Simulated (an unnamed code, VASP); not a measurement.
## Ca: VASP beside the unnamed code

POSCAR

```
Ca
1.0
   -3.6575324237      3.6575324237      1.9942543730
    3.6575324237     -3.6575324237      1.9942543730
    3.6575324237      3.6575324237     -1.9942543730
Ca
2
Direct
    0.7500000000      0.2500000000      0.5000000000
    0.0000000000      0.0000000000      0.0000000000
```

File INCAR.step1:

```
PREC = Accurate
ENCUT = 520
ISMEAR = 0
SIGMA = 0.1
LREAL = F
LASPH = T
NELM = 80
NBANDS = 17
GGA = PE
ALGO = Normal
EDIFF = 1E-4
LWAVE = T
LCHARG = F
```

File INCAR.step2:

```
PREC = Accurate
ENCUT = 520
EDIFF = 1E-7
ISMEAR = 0
SIGMA = 0.1
LREAL = F
LASPH = T
NELM = 80
ALGO = Normal
ISIF = 2
LWAVE = F
LCHARG = F
METAGGA = R2SCAN
LMIXTAU = T
NBANDS = 17
ISTART = 1
```

Contents of KPOINTS:

```
regular mesh
0
Gamma
  12 12 12
```

Input for the unnamed code:

```yaml
crystal:
  lattice:
    - [-3.6575324237, 3.6575324237, 1.994254373]
    - [3.6575324237, -3.6575324237, 1.994254373]
    - [3.6575324237, 3.6575324237, -1.994254373]
  atoms:
    - { symbol: Ca, position: [0.75, 0.25, 0.5] }
    - { symbol: Ca, position: [0.0, 0.0, 0.0] }
basis:
  ecutwfc: 500
kpoints:
  mp_grid: { grid: [12, 12, 12] }
hamiltonian:
  xc: r2scan
scf:
  occupations: { method: gaussian, width: 0.1 }
output:
  forces: true
  stress: true
  eigenvalues: true
```

Alike in both runs: task single point; functional r2SCAN; k mesh 12 × 12 × 12; occupations gaussian, width 0.1 eV; no spin polarisation.

|  | VASP | unnamed code |
| --- | --- | --- |
| version | VASP 6.6.1 | unnamed code |
| potentials or method | VASP PAW PBE potentials, release 64 (Ca_sv) | scalar-relativistic, plane waves, PAW |
| plane-wave cutoff (eV) | 520 | 500 |
| valence electrons in the cell | 20 | 20 |

|  | VASP | unnamed code | unnamed code less VASP |
| --- | --- | --- | --- |
| gap on the k mesh at the Fermi level (eV) | none | none | - |
| pressure (GPa) | -2.1 | -2.1 | -0.01 |
| traceless stress, the component that is largest in VASP (GPa) | -0.29 | -0.29 | -0.003 |

VASP's potentials were made for PBE, not for r2SCAN. A gap of «none» marks a metal or a gap that the smearing closes. With one functional, cell and mesh, what is left measures potentials, basis and numerics.

Cost of the runs:

- unnamed code: 48 s of wall time on 1 thread (processor not recorded), started by `dft run input.yaml --threads 1 --pin off --max-ram 2560MiB --backend cpu --events-out ev --progress --plain --runs-dir out`.

Each run was timed once on a shared host, so it is rough. A run may also have computed things that aren't shown. The unnamed code was a development build. These times show the scale of the cost.
